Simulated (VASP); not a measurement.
Write the native input for VASP 6.6.1 that does the following.

```yaml
Task: single point
Functional: r2SCAN
Potentials_or_basis: VASP PAW PBE potentials, release 64 (Si, C)
Cutoff: 580 eV
k_mesh: 1 × 1 × 1, shifted
Occupations: fermi-dirac, width 0.05 eV
Spin: no spin polarisation
Dipole_correction: no
Further_INCAR_settings: LREAL = Auto; ALGO = Normal; EDIFF = 1e-06; NBANDS = 168; ISYM = -1
```

Si64C (a cell with a defect):

```
Si C
1.0
    10.86558    0.00000    0.00000
     0.00000   10.86558    0.00000
     0.00000    0.00000   10.86558
Si C
64 1
Direct
  0.99872 0.99897 0.99701
  0.00489 0.00505 0.49802
  0.00053 0.50411 0.00027
  0.01401 0.48868 0.49417
  0.50391 0.00074 0.00044
  0.48855 0.01415 0.49438
  0.50394 0.50420 0.99728
  0.50187 0.50204 0.49858
  0.12370 0.12394 0.12108
  0.11861 0.11874 0.64460
  0.12690 0.63055 0.12289
  0.12757 0.62345 0.62217
  0.63033 0.12717 0.12302
  0.62334 0.12776 0.62225
  0.62772 0.62799 0.12535
  0.62798 0.62816 0.62243
  0.25156 0.25178 0.00174
  0.25544 0.25528 0.55734
  0.25145 0.75227 0.99835
  0.25170 0.75173 0.49984
  0.75192 0.25166 0.99835
  0.75156 0.25184 0.49982
  0.75192 0.75210 0.99872
  0.75259 0.75287 0.49696
  0.37953 0.37975 0.12147
  0.38958 0.38959 0.64552
  0.37892 0.87352 0.12215
  0.37526 0.88047 0.62308
  0.87326 0.37921 0.12200
  0.88033 0.37548 0.62295
  0.87578 0.87605 0.12642
  0.87838 0.87852 0.62194
  0.24940 0.99484 0.24141
  0.25334 0.99718 0.75819
  0.25294 0.50617 0.24327
  0.24993 0.50775 0.75800
  0.75127 0.00190 0.25075
  0.74985 0.00164 0.74551
  0.75114 0.50206 0.25035
  0.75427 0.50242 0.74597
  0.36328 0.13720 0.35197
  0.37759 0.12679 0.87894
  0.37557 0.62665 0.37453
  0.37932 0.63213 0.87525
  0.87687 0.12811 0.37458
  0.87251 0.12485 0.87505
  0.88184 0.62152 0.37565
  0.87704 0.62776 0.87301
  0.99453 0.24972 0.24129
  0.99699 0.25347 0.75809
  0.00163 0.75148 0.25072
  0.00154 0.75001 0.74547
  0.50591 0.25326 0.24335
  0.50760 0.24997 0.75812
  0.50179 0.75138 0.25046
  0.50228 0.75448 0.74597
  0.13697 0.36343 0.35186
  0.12660 0.37778 0.87882
  0.12789 0.87694 0.37461
  0.12457 0.87280 0.87506
  0.62660 0.37579 0.37451
  0.63187 0.37964 0.87530
  0.62124 0.88207 0.37571
  0.62752 0.87728 0.87311
  0.24724 0.24746 0.39669
```

The input as run:

POSCAR

```
Si64C
1.0
   10.8655790000      0.0000000000      0.0000000000
    0.0000000000     10.8655790000      0.0000000000
    0.0000000000      0.0000000000     10.8655790000
Si C
64 1
Direct
    0.9987160000      0.9989730000      0.9970090000
    0.0048890000      0.0050540000      0.4980180000
    0.0005350000      0.5041060000      0.0002720000
    0.0140090000      0.4886790000      0.4941740000
    0.5039070000      0.0007380000      0.0004350000
    0.4885450000      0.0141550000      0.4943800000
    0.5039390000      0.5041990000      0.9972770000
    0.5018730000      0.5020360000      0.4985800000
    0.1237040000      0.1239440000      0.1210760000
    0.1186120000      0.1187390000      0.6445980000
    0.1268970000      0.6305460000      0.1228930000
    0.1275670000      0.6234530000      0.6221720000
    0.6303250000      0.1271730000      0.1230220000
    0.6233430000      0.1277620000      0.6222450000
    0.6277180000      0.6279860000      0.1253470000
    0.6279820000      0.6281590000      0.6224310000
    0.2515570000      0.2517760000      0.0017410000
    0.2554380000      0.2552830000      0.5573390000
    0.2514540000      0.7522690000      0.9983500000
    0.2517030000      0.7517270000      0.4998400000
    0.7519180000      0.2516580000      0.9983480000
    0.7515560000      0.2518440000      0.4998230000
    0.7519180000      0.7521030000      0.9987220000
    0.7525930000      0.7528730000      0.4969620000
    0.3795300000      0.3797490000      0.1214700000
    0.3895830000      0.3895850000      0.6455220000
    0.3789200000      0.8735210000      0.1221530000
    0.3752620000      0.8804710000      0.6230780000
    0.8732620000      0.3792070000      0.1220010000
    0.8803290000      0.3754820000      0.6229540000
    0.8757840000      0.8760540000      0.1264160000
    0.8783750000      0.8785240000      0.6219440000
    0.2494030000      0.9948380000      0.2414110000
    0.2533380000      0.9971800000      0.7581870000
    0.2529410000      0.5061710000      0.2432680000
    0.2499280000      0.5077460000      0.7579960000
    0.7512720000      0.0018960000      0.2507460000
    0.7498470000      0.0016450000      0.7455090000
    0.7511390000      0.5020550000      0.2503500000
    0.7542720000      0.5024240000      0.7459720000
    0.3632760000      0.1371950000      0.3519750000
    0.3775910000      0.1267870000      0.8789450000
    0.3755660000      0.6266470000      0.3745290000
    0.3793150000      0.6321320000      0.8752490000
    0.8768650000      0.1281100000      0.3745780000
    0.8725080000      0.1248470000      0.8750470000
    0.8818380000      0.6215190000      0.3756520000
    0.8770360000      0.6277560000      0.8730150000
    0.9945340000      0.2497230000      0.2412890000
    0.9969860000      0.2534720000      0.7580890000
    0.0016270000      0.7514760000      0.2507200000
    0.0015410000      0.7500080000      0.7454730000
    0.5059100000      0.2532610000      0.2433550000
    0.5075990000      0.2499720000      0.7581160000
    0.5017870000      0.7513750000      0.2504560000
    0.5022790000      0.7544830000      0.7459680000
    0.1369660000      0.3634300000      0.3518580000
    0.1266030000      0.3777810000      0.8788180000
    0.1278900000      0.8769390000      0.3746080000
    0.1245740000      0.8728010000      0.8750550000
    0.6265960000      0.3757920000      0.3745140000
    0.6318740000      0.3796410000      0.8753000000
    0.6212420000      0.8820740000      0.3757120000
    0.6275180000      0.8772820000      0.8731150000
    0.2472430000      0.2474640000      0.3966940000
```

INCAR.step1

```
SYSTEM = Si64C
ALGO = Normal ; EDIFF = 1E-5
ENCUT = 580 ; GGA = PE
GGA_COMPAT = .False. ; ISMEAR = -1
ISYM = -1 ; LASPH = .True.
LCHARG = .False. ; LREAL = Auto
LWAVE = .True. ; NBANDS = 168
NELM = 120 ; PREC = Accurate
SIGMA = 0.05
```

INCAR.step2

```
SYSTEM = Si64C
ALGO = Normal ; EDIFF = 1E-6
ENCUT = 580 ; GGA_COMPAT = .False.
ISIF = 2 ; ISMEAR = -1
ISTART = 1 ; ISYM = -1
LASPH = .True. ; LCHARG = .False.
LMIXTAU = .True. ; LREAL = Auto
LWAVE = .False. ; METAGGA = R2SCAN
NBANDS = 168 ; NELM = 120
PREC = Accurate ; SIGMA = 0.05
```

KPOINTS

```
explicit points
1
Reciprocal
  0.25000000   0.25000000   0.25000000 1
```

Potentials or basis: VASP PAW PBE potentials, release 64 (Si, C).

Launch:

```sh
$ cat potpaw_PBE.64/Si/POTCAR potpaw_PBE.64/C/POTCAR > POTCAR
$ cp INCAR.step1 INCAR
$ mpirun -np 1 vasp_std > vasp.out
$ cp INCAR.step2 INCAR
$ mpirun -np 1 vasp_std > vasp.out
```

Results of the run:

```
Pressure               : 1.0 GPa
Largest force          : 0.382 eV/Å
Band gap on the k mesh : 0.60 eV
```

Caveat: the PAW data sets were made with another functional, which shifts forces and pressure a little.

It took 25 min on 1 thread of Intel(R) Xeon(R) 6975P-C (Granite Rapids), with other jobs on the host, peak memory 1.6 GiB.
